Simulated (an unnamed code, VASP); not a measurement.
# PIr2: VASP beside the unnamed code

```
P Ir
1.0
     0.00000    2.75323    2.75323
     2.75323    0.00000    2.75323
     2.75323    2.75323    0.00000
P Ir
1 2
Cartesian
  0.0000 0.0000 0.0000
  1.3766 1.3766 1.3766
  4.1298 4.1298 4.1298
```

Alike in both runs: functional LDA; k mesh 14 × 14 × 14; occupations fermi-dirac, width 0.15 eV; no spin polarisation.

The unnamed code relaxed the structure, and its values are those at the end. VASP's run is a single point on that final structure, the one shown.

```csv
,VASP,unnamed code
version,VASP 6.6.1,unnamed code
potentials or method,"VASP PAW LDA potentials, release 64 (P, Ir)","scalar-relativistic, plane waves, PAW"
plane-wave cutoff (eV),520,420
valence electrons in the cell,23,39
```

|  | VASP | unnamed code | unnamed code less VASP |
| --- | --- | --- | --- |
| gap on the k mesh at the Fermi level (eV) | none | none | - |
| pressure (GPa) | 2.0 | 0.0 | -2.04 |

LDA's correlation is that of Perdew and Zunger in VASP and of Perdew and Wang (1992) in the unnamed code. A gap of «none» marks a metal or a gap that the smearing closes. VASP's potentials hold 23 valence electrons a cell and the unnamed code's 39, so a difference there can come from the potentials and not from the codes.

Neither program's run includes spin-orbit coupling.

Cost of the runs:

- unnamed code: 38 s of wall time on 1 thread of an Arm Neoverse N1, started by `dft run input.yaml --threads 1 --pin off --max-ram 3072MiB --backend cpu --events-out ev --progress --plain --runs-dir out`.

Each time is that of a single run on a shared host, so it is rough. The unnamed code's time covers its whole relaxation, of 4 steps. The unnamed code was a development build. These times show the scale of the cost.
